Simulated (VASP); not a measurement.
# Si (Fd-3m) in VASP: relaxation of cell and atoms with PBE+D3(BJ)

Aim: the relaxation of cell and atoms of Si with PBE+D3(BJ).

Program: VASP 6.6.1. These are calculated values, not measurements. Logs are shortened: lines on timing, memory, paths and dates and some standing lists are left out, and cuts for length are marked.

## 1. The cell of the first run

It takes space group Fd-3m (No. 227, cubic). Conventional cell: a = 5.422 Å, b = 5.422 Å, c = 5.422 Å, α = 90.00°, β = 90.00°, γ = 90.00°. Within 3.1 Å of Si (site symmetry -43m) lie 4 Si at 2.35 Å.

## 2. Relaxation of cell and atoms, PBE+D3(BJ)

INCAR reads:

```
SYSTEM = Si
PREC = Accurate
ENCUT = 500
EDIFF = 1E-7
ISMEAR = 0
SIGMA = 0.02
LREAL = .FALSE.
LASPH = .TRUE.
NELM = 120
ALGO = Normal
ISIF = 3
LWAVE = .FALSE.
LCHARG = .FALSE.
GGA = PE
IVDW = 12
IBRION = 2
NSW = 100
EDIFFG = -0.005
GGA_COMPAT = .FALSE.
NELMIN = 4
```

KPOINTS reads:

```
Automatic mesh
0
G
  12 12 12
  0 0 0
```

POSCAR reads:

```
Si
1.0
    0.0000000000      2.7107603514      2.7107603514
    2.7107603514      0.0000000000      2.7107603514
    2.7107603514      2.7107603514      0.0000000000
Si
2
Direct
    0.5000000000      0.5000000000      0.5000000000
    0.7500000000      0.7500000000      0.7500000000
```

Potentials or basis: VASP PAW PBE potentials, release 64 (Si).

Command:

```console
cat potpaw_PBE.64/Si/POTCAR > POTCAR
mpirun -np 1 vasp_std > vasp.out
```

OUTCAR:

```text
SYSTEM = Si
   PREC = Accurate
   ENCUT = 500
   EDIFF = 1E-7
   ISMEAR = 0
   LREAL = .FALSE.
   LASPH = .TRUE.
   NELM = 120
   ISIF = 3
   GGA = PE
   IVDW = 12
   IBRION = 2
   NSW = 100
   EDIFFG = -0.005
   NELMIN = 4
 IVDW          = 12

 ion  position               nearest neighbor table
   1  0.500  0.500  0.500-   2 2.35   2 2.35   2 2.35   2 2.35
   2  0.750  0.750  0.750-   1 2.35   1 2.35   1 2.35   1 2.35

  LATTYP: Found a face centered cubic cell.
 ALAT       =     5.4215207028

  Lattice vectors:

 A1 = (   0.0000000000,   2.7107603514,   2.7107603514)
 A2 = (   2.7107603514,   0.0000000000,   2.7107603514)
 A3 = (   2.7107603514,   2.7107603514,   0.0000000000)

Analysis of symmetry for initial positions (statically):
=====================================================================
 Subroutine PRICEL returns:
 Original cell was already a primitive cell.

 Routine SETGRP: Setting up the symmetry group for a
 face centered cubic supercell.

 Subroutine GETGRP returns: Found 48 space group operations
 (whereof 24 operations were pure point group operations)
 out of a pool of 48 trial point group operations.

The static configuration has the point symmetry T_d .
 The point group associated with its full space group is O_h .

Analysis of symmetry for dynamics (positions and initial velocities):
=====================================================================
 Subroutine PRICEL returns:
 Original cell was already a primitive cell.

 Routine SETGRP: Setting up the symmetry group for a
 face centered cubic supercell.

 Subroutine GETGRP returns: Found 48 space group operations
 (whereof 24 operations were pure point group operations)
 out of a pool of 48 trial point group operations.

The dynamic configuration has the point symmetry T_d .
 The point group associated with its full space group is O_h .

 Subroutine INISYM returns: Found 48 space group operations
 (whereof 24 operations are pure point group operations),
 and found     1 'primitive' translations

----------------------------------------------------------------------------------------

                                     Primitive cell

  volume of cell :      39.8385

  direct lattice vectors                    reciprocal lattice vectors
     0.000000000  2.710760351  2.710760351    -0.184450093  0.184450093  0.184450093
     2.710760351  0.000000000  2.710760351     0.184450093 -0.184450093  0.184450093
     2.710760351  2.710760351  0.000000000     0.184450093  0.184450093 -0.184450093

  length of vectors
     3.833594053  3.833594053  3.833594053     0.319476933  0.319476933  0.319476933

  position of ions in fractional coordinates (direct lattice)
     0.500000000  0.500000000  0.500000000
[... 70 lines left out ...]
   ISTART =      0    job   : 0-new  1-cont  2-samecut
   ICHARG =      2    charge: 1-file 2-atom 10-const
   ISPIN  =      1    spin polarized calculation?
   LNONCOLLINEAR =      F non collinear calculations
   LSORBIT =      F    spin-orbit coupling
   LASPH  =      T    aspherical Exc in radial PAW
   ENCUT  =  500.0 eV  36.75 Ry    6.06 a.u.   6.99  6.99  6.99*2*pi/ulx,y,z
   NELM   =    120;   NELMIN=  4; NELMDL= -5     # of ELM steps
   EDIFF  = 0.1E-06   stopping-criterion for ELM
   LREAL  =      F    real-space projection
   EDIFFG = -.5E-02   stopping-criterion for IOM
   NSW    =    100    number of steps for IOM
   IBRION =      2    ionic relax: 0-MD 1-quasi-New 2-CG
   NFREE  =      1    steps in history (QN), initial steepest desc. (CG)
   ISIF   =      3    stress and relaxation
   ISYM   =      2    0-nonsym 1-usesym 2-fastsym
   POTIM  = 0.5000    time-step for ionic-motion
   TEBEG  =    0.0;   TEEND  =   0.0 temperature during run
   PSTRESS=    0.0 pullay stress
   NELECT =       8.0000    total number of electrons
   NUPDOWN=      -1.0000    fix difference up-down
   EMIN   =  10.00;   EMAX   =-10.00  energy-range for DOS
   EFERMI =   0.00;   METHOD = LEGACY
   ISMEAR =     0;   SIGMA  =   0.02  broadening in eV -4-tet -1-fermi 0-gaus
   EFERMI_NEDOS =   21; number of points for ismear=-14 and -15
   IALGO  =     38    algorithm
   IMIX   =      4    mixing-type and parameters
     AMIX     =   0.40;   BMIX     =  1.00
     AMIX_MAG =   1.60;   BMIX_MAG =  1.00
  volume/ion in A,a.u.               =      19.92       134.42
  Fermi-wavevector in a.u.,A,eV,Ry     =   0.958673  1.811629 12.504480  0.919053
  Thomas-Fermi vector in A             =   2.087801
   LORBIT       =      0    0 simple, 1 ext, 2 COOP (PROOUT), +10 PAW based schemes
   GGA     = PE    functional components
   LHFCALC =     F    Hartree Fock is set to
   AEXX    =    0.0000 exact exchange contribution
   IVDW    =    12    specifies the selected vdW correction
   LEPSILON=     F    determine dielectric tensor
   LRPA    =     F    only Hartree local field effects (RPA)
 conjugate gradient relaxation of ions
 non-spin polarized calculation
 Gauss-broadening in eV      SIGMA  =   0.02
  energy-cutoff  :      500.00
  volume of cell :       39.84
 maximum number of plane-waves:      1036
   NGX = 13   NGY = 13   NGZ = 13

--------------------------------------- Ionic step        1  -------------------------------------------

 number of electron       8.0000001 magnetization

 Free energy of the ion-electron system (eV)
  ---------------------------------------------------
  ext. energy  EPLUGINS =         0.00000000
  ---------------------------------------------------
  free energy    TOTEN  =       -10.84192469 eV

  energy without entropy =      -10.84192469  energy(sigma->0) =      -10.84192469

------------------------ aborting loop because EDIFF is reached ----------------------------------------

 Edisp (eV)   -0.63149

 E8    (eV) :    -0.2618
[... 71 lines left out ...]
--------------------------------------- Ionic step        3  -------------------------------------------

 number of electron       8.0000001 magnetization

 Free energy of the ion-electron system (eV)
  ---------------------------------------------------
  ext. energy  EPLUGINS =         0.00000000
  ---------------------------------------------------
  free energy    TOTEN  =       -10.84131415 eV

  energy without entropy =      -10.84131415  energy(sigma->0) =      -10.84131415

 E-fermi :   6.0310     XC(G=0):  -9.4329

 val. band max:        5.8872547826   @ k =   0.0000   0.0000   0.0000
 cond. band min:       6.4492498475   @ k =   0.4167   0.4167   0.0000
 fundamental gap:      0.5619950649
 Fermi energy:         6.0310277306

 k-point     1 :       0.0000    0.0000    0.0000
  band No.  band energies     occupation
      1      -6.1119      2.00000
      2       5.8873      2.00000
      3       5.8873      2.00000
      4       5.8873      2.00000
      5       8.4555      0.00000
      6       8.4555      0.00000
      7       8.4555      0.00000
      8       9.3313      0.00000
[... 243 lines left out ...]
 k-point    24 :      -0.4167    0.1667    0.0000
  band No.  band energies     occupation
      1      -3.4903      2.00000
      2      -0.8986      2.00000
      3       2.8856      2.00000
      4       4.2889      2.00000
      5       8.0790      0.00000
      6       9.9710      0.00000
      7      10.2872      0.00000
      8      13.8903      0.00000

 [... further k-points ...]

------------------------ aborting loop because EDIFF is reached ----------------------------------------

 Edisp (eV)   -0.63211

 E8    (eV) :    -0.2621
[... 25 lines left out ...]
  FREE ENERGIE OF THE ION-ELECTRON SYSTEM (eV)
  ---------------------------------------------------
  free  energy   TOTEN  =       -11.4734213995 eV

  energy  without entropy=      -11.4734213995  energy(sigma->0) =      -11.47342140

 reached required accuracy - stopping structural energy minimisation
```

Wall time 74 s (1 thread of Intel Xeon 8481C, shared host); peak memory 0.16 GiB.

What came out:

- Free energy: -11.4734 eV
- Relaxed volume: 19.90 Å³/atom
- Relaxed cell: a = 3.832 Å, b = 3.832 Å, c = 3.832 Å, α = 60.00°, β = 60.00°, γ = 60.00°
- Space group after relaxing (to 0.1 Å): Fd-3m (No. 227)
- Energy gained by relaxing: 0.0 meV/atom
- Ionic steps: 3
- Pressure after relaxing: 0.0 GPa
- Band gap on the k mesh: 0.56 eV (least direct gap 2.57 eV)
- Dispersion energy per atom: -0.316 eV

Final structure:
```yaml
crystal:
  lattice:
    - [0.00000, 2.70987, 2.70987]
    - [2.70987, 0.00000, 2.70987]
    - [2.70987, 2.70987, 0.00000]
  atoms:
    - { symbol: Si, position: [0.50000, 0.50000, 0.50000] }
    - { symbol: Si, position: [0.75000, 0.75000, 0.75000] }
```
